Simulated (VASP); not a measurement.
Write the native input for VASP 6.6.1 that does the following.

| Item | Value |
| --- | --- |
| Task | single point |
| Functional | r2SCAN |
| Potentials or basis | VASP PAW PBE potentials, release 64 (Re_sv_GW, V_sv, O, Ba_sv) |
| Cutoff | 660 eV |
| k mesh | 4 × 4 × 4 |
| Occupations | fermi-dirac, width 0.1 eV |
| Spin | no spin polarisation |
| Dipole correction | no |
| Further INCAR settings | ALGO = Normal; EDIFF = 1e-06; NBANDS = 53 |

The system is Ba2VReO6.

```xyz
10
Lattice="0.0000 4.0788 4.0788 4.0788 0.0000 4.0788 4.0788 4.0788 0.0000" Properties=species:S:1:pos:R:3 pbc="T T T"
Re    0.0000    0.0000    0.0000
V     4.0788    4.0788    4.0788
O     2.0394    4.0788    4.0788
O     4.0788    2.0394    4.0788
O     6.1181    4.0788    4.0788
O     4.0788    6.1181    4.0788
O     4.0788    4.0788    2.0394
O     4.0788    4.0788    6.1181
Ba    2.0394    2.0394    2.0394
Ba    6.1181    6.1181    6.1181
```

One way to write it, as run:

POSCAR

```
Ba2VReO6
1.0
    0.0000000000      4.0787620000      4.0787620000
    4.0787620000      0.0000000000      4.0787620000
    4.0787620000      4.0787620000      0.0000000000
Re V O Ba
1 1 6 2
Direct
    0.0000000000      0.0000000000      0.0000000000
    0.5000000000      0.5000000000      0.5000000000
    0.7500000000      0.2500000000      0.2500000000
    0.2500000000      0.7500000000      0.2500000000
    0.2500000000      0.7500000000      0.7500000000
    0.7500000000      0.2500000000      0.7500000000
    0.2500000000      0.2500000000      0.7500000000
    0.7500000000      0.7500000000      0.2500000000
    0.2500000000      0.2500000000      0.2500000000
    0.7500000000      0.7500000000      0.7500000000
```

INCAR.step1

```
PREC     = Accurate       # precision mode
ENCUT    = 660            # plane-wave cutoff, eV
ISMEAR   = -1             # smearing method
SIGMA    = 0.1            # smearing width, eV
LREAL    = F              # projectors in reciprocal space
LASPH    = T              # aspherical terms in the spheres
NELM     = 120            # most SCF steps
NBANDS   = 53             # bands
GGA      = PE             # functional
ALGO     = Normal         # electronic algorithm
EDIFF    = 1E-5           # SCF threshold, eV
LWAVE    = T              # write WAVECAR
LCHARG   = F              # write CHGCAR
GGA_COMPAT= F
```

INCAR.step2

```
PREC     = Accurate       # precision mode
ENCUT    = 660            # plane-wave cutoff, eV
EDIFF    = 1E-6           # SCF threshold, eV
ISMEAR   = -1             # smearing method
SIGMA    = 0.1            # smearing width, eV
LREAL    = F              # projectors in reciprocal space
LASPH    = T              # aspherical terms in the spheres
NELM     = 120            # most SCF steps
ALGO     = Normal         # electronic algorithm
ISIF     = 2              # what is computed and relaxed
LWAVE    = F              # write WAVECAR
LCHARG   = T              # write CHGCAR
METAGGA  = R2SCAN         # meta-GGA
LMIXTAU  = T            
LELF     = T              # ELF
LVHAR    = T            
NBANDS   = 53             # bands
ISTART   = 1            
GGA_COMPAT= F
```

KPOINTS

```
Automatic mesh
0
Gamma
  4 4 4
```

Potentials or basis: VASP PAW PBE potentials, release 64 (Re_sv_GW, V_sv, O, Ba_sv).

Launch:

```sh
$ cat potpaw_PBE.64/Re_sv_GW/POTCAR potpaw_PBE.64/V_sv/POTCAR potpaw_PBE.64/O/POTCAR potpaw_PBE.64/Ba_sv/POTCAR > POTCAR
$ cp INCAR.step1 INCAR
$ mpirun -np 1 vasp_std > vasp.out
$ cp INCAR.step2 INCAR
$ mpirun -np 1 vasp_std > vasp.out
```

It gave:

```
Pressure               : -11.8 GPa
Band gap on the k mesh : zero (bands 42 and 43 overlap by 1.91 eV)
```

Caveat: the cell stands under tension; the PAW data sets were made with another functional, which shifts forces and pressure a little; spin-orbit coupling is left out, which moves the levels of the heavy elements; the run has no spin polarisation; semilocal functionals often make such compounds metallic where correlation or magnetic order opens a gap, which also shifts bond lengths.

Run time: 5.7 min on 1 thread of Intel(R) Xeon(R) 6975P-C (Granite Rapids) (shared host), peak memory 0.4 GiB.
